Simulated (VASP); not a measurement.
A run of VASP 6.6.1:

The input INCAR:

```
ALGO = Normal
DIPOL = 0.5 0.5 0.645
EDIFF = 1E-6
ENCUT = 520
GGA = PS
GGA_COMPAT = False
IDIPOL = 3
ISIF = 2
ISMEAR = 0
IVDW = 12
LASPH = True
LCHARG = False
LDIPOL = True
LREAL = False
LWAVE = False
NBANDS = 26
NELM = 120
NELMDL = -8
PREC = Accurate
SIGMA = 0.04
```

File KPOINTS:

```
k-points
0
Gamma
  9 9 1
```

The input POSCAR:

```
C
1.0
    4.9171120114      0.0000000000      0.0000000000
   -2.4585560057      4.2583439151      0.0000000000
    0.0000000000      0.0000000000     21.3246568556
C
8
Direct
    0.0000000000      0.3333333333      0.6430339813
    0.0009077796      0.8337198856      0.6453025592
    0.4994787727      0.3324255538      0.6453025592
    0.4996134477      0.8338545606      0.6453025592
    0.1671878940      0.1662801144      0.6453025592
    0.1670532189      0.6675744462      0.6453025592
    0.6657588871      0.1661454394      0.6453025592
    0.6666666667      0.6666666667      0.6430339813
```

Potentials or basis: VASP PAW PBE potentials, release 64 (C).

Launch:

```bash
$ cat potpaw_PBE.64/C/POTCAR > POTCAR
$ mpirun -np 1 vasp_std > vasp.out
```

Hardware: 1 thread of Intel Xeon 8481C, with other jobs on the host.

Estimate the wall time of this run.

Run time: 6.3 min on 1 thread of Intel Xeon 8481C (shared host), peak memory 0.59 GiB. Counts: scf iterations 24, k points 12.
